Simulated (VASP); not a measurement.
## ScAl3As4: single point with PBE

ScAl3As4:

```
Sc Al As
1.0
     3.96475    0.00000    0.00000
    -1.98238    3.43357    0.00000
     0.00000    0.00000   13.29889
Sc Al As
1 3 4
Direct
  0.00000 0.00000 0.08695
  0.00000 0.00000 0.31804
  0.66667 0.33333 0.56529
  0.33333 0.66667 0.81248
  0.66667 0.33333 0.23786
  0.00000 0.00000 0.50069
  0.66667 0.33333 0.74799
  0.33333 0.66667 0.99370
```

```
Program                : VASP 6.6.1
Task                   : single point
Functional             : PBE
Potentials or basis    : VASP PAW PBE potentials, release 64 (Sc_sv, Al, As)
Cutoff                 : 520 eV
k mesh                 : 12 × 12 × 2
Occupations            : gaussian, width 0.02 eV
Spin                   : no spin polarisation
Dipole correction      : no
Further INCAR settings : ALGO = Normal; EDIFF = 1e-07; NBANDS = 30
```

| Item | Value |
| --- | --- |
| Pressure | 2.3 GPa |
| Largest force | 0.024 eV/Å |
| Band gap on the k mesh | 0.74 eV (least direct gap 0.97 eV) |

Forces on the atoms (eV/Å):
```
Sc   0.000  0.000  0.024
Al   0.000  0.000  0.001
Al   0.000  0.000 -0.001
Al   0.000  0.000 -0.003
As   0.000  0.000 -0.005
As   0.000  0.000  0.000
As   0.000  0.000  0.002
As   0.000  0.000 -0.018
```

Levels at points of the mesh, in eV from the valence-band top:
```tsv
k point	band 18	band 19	band 20	band 21	band 22	band 23
(0.00, 0.00, 0.00)	-0.41	0.00	0.00	1.00	1.90	1.94
(0.50, 0.00, 0.00)	-1.48	-1.47	-0.39	0.75	1.32	1.60
(0.00, 0.00, 0.50)	-0.42	-0.06	-0.06	0.90	1.94	1.94
(0.50, 0.00, 0.50)	-1.90	-1.53	-0.36	0.74	1.68	1.88
```

It took 4.3 min on 1 thread of Intel(R) Xeon(R) Platinum 8259CL CPU @ 2.50GHz (Skylake/Cascade Lake), on a shared host, peak memory 0.4 GiB.

Caveat: semilocal functionals underestimate gaps, and a narrow one can read as zero. A k mesh can miss the band edges.
